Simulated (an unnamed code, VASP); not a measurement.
## SiC3 in VASP and in the unnamed code

File INCAR:

```
SYSTEM = SiC3
ALGO = Normal
EDIFF = 1E-6
EDIFFG = -0.04
ENCUT = 600
GGA = PE
IBRION = 2
ISIF = 3
ISMEAR = 0
LASPH = .TRUE.
LCHARG = .FALSE.
LREAL = .FALSE.
LWAVE = .FALSE.
NELM = 60
NSW = 90
PREC = Accurate
SIGMA = 0.1
```

Contents of KPOINTS:

```
k-points
0
G
  6 6 2
  0 0 0
```

File POSCAR:

```
SiC3
1.0
    2.6667169800      0.0000000000      0.0000000000
    0.0000000000      2.6667169800      0.0000000000
    0.0000000000      0.0000000000      7.5426146400
Si C
1 3
Direct
    0.0000000000      0.0000000000      0.0000000000
    0.5000000000      0.5000000000      0.2500000000
    0.0000000000      0.0000000000      0.5000000000
    0.5000000000      0.5000000000      0.7500000000
```

Input for the unnamed code:

```yaml
crystal:
  lattice:
    - [2.66671698, 0.0, 0.0]
    - [0.0, 2.66671698, 0.0]
    - [0.0, 0.0, 7.54261464]
  atoms:
    - { symbol: Si, position: [0.0, 0.0, 0.0] }
    - { symbol: C, position: [0.5, 0.5, 0.25] }
    - { symbol: C, position: [0.0, 0.0, 0.5] }
    - { symbol: C, position: [0.5, 0.5, 0.75] }
basis:
  ecutwfc: 420
kpoints:
  mp_grid: { grid: [6, 6, 2] }
hamiltonian:
  xc: pbe
scf:
  occupations: { method: gaussian, width: 0.1 }
  lower_state_search: "off"
output:
  forces: true
  stress: true
  eigenvalues: true
relax:
  adjacent_minimum: "off"
  f_tol: 0.04
  max_steps: 70
  cell: { stress_tol: 0.4 }
```

Alike in both runs: task relaxation of cell and atoms; functional PBE; k mesh 6 × 6 × 2; occupations gaussian, width 0.1 eV; no spin polarisation.

|  | VASP | unnamed code |
| --- | --- | --- |
| version | VASP 6.6.1 | unnamed code |
| potentials or method | VASP PAW PBE potentials, release 64 (Si, C), cutoff 600 eV | scalar-relativistic, plane waves, PAW |
| valence electrons in the cell | 16 | 16 |

The unnamed code gave:

* gap on the k mesh at the Fermi level, each at its own relaxed structure (eV): none
* relaxed volume (Å³/atom): 9.93
* relaxed cell length with the largest relative difference (Å): 3.423

Problem. What did VASP give for the same quantities?

Solution. gap on the k mesh at the Fermi level, each at its own relaxed structure (eV): none; relaxed volume (Å³/atom): 9.60; relaxed cell length with the largest relative difference (Å): 3.973.

A gap of «none» marks a metal or a gap that the smearing closes. One of these differences is far larger than is usual between the two programs; its cause wasn't traced.

The k mesh is coarse, so the values compare programs but aren't converged. Noted on VASP's run: the volume moved by over 15 %.

Run times:

|  | VASP | unnamed code |
| --- | --- | --- |
| wall time | not given | 30 s |
| run on | 1 core | 1 thread |
| processor | Intel Xeon 8259CL | Intel Xeon at 2.7 GHz |
| launch command | `mpirun -np 1 vasp_std > vasp.out` | `dft run input.yaml --threads 1 --pin off --max-ram 2560MiB --backend cpu --events-out ev --progress --plain --runs-dir out` |

Each run was timed once on a host shared with other jobs, which can slow it. The unnamed code's time covers its whole relaxation, of 27 steps. The unnamed code was a development build.
